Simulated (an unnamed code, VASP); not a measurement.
## Cu: VASP beside the unnamed code

```xyz
2
Lattice="2.5838 0.0000 0.0000 -1.2919 2.2376 0.0000 0.0000 0.0000 4.1932" Properties=species:S:1:pos:R:3 pbc="T T T"
Cu    1.2919    0.7459    3.1449
Cu    0.0000    1.4918    1.0483
```

Alike in both runs: task single point; functional PBE0; k mesh 8 × 8 × 4; occupations fermi-dirac, width 0.05 eV; no spin polarisation.

|  | VASP | unnamed code |
| --- | --- | --- |
| version | VASP 6.6.1 | unnamed code |
| potentials or method | VASP PAW PBE potentials, release 64 (Cu) | unnamed-code PAW |
| plane-wave cutoff (eV) | 520 | 420 |
| valence electrons in the cell | 22 | 38 |

VASP gave:

```
gap on the k mesh at the Fermi level (eV)                     : none
pressure (GPa)                                                : -0.6
traceless stress, the component that is largest in VASP (GPa) : -0.38
```

Q: Which values does the unnamed code return?

A: gap on the k mesh at the Fermi level (eV): none; pressure (GPa): -0.9; traceless stress, the component that is largest in VASP (GPa): -4.10.

A gap of «none» marks a metal or a gap that the smearing closes. VASP's potentials hold 22 valence electrons a cell and the unnamed code's 38, so a difference there can come from the potentials and not from the codes.

The k mesh is coarse, so the values compare programs but aren't converged.

How long it took:

- unnamed code: 25 s of wall time on 1 NVIDIA H100 GPU, with 2 threads of an AMD EPYC 7R13 (Zen 3).

Each run was timed once on a shared host, so it is rough. A time includes anything else that the run computed. The unnamed code was a development build. These times show the scale of the cost.
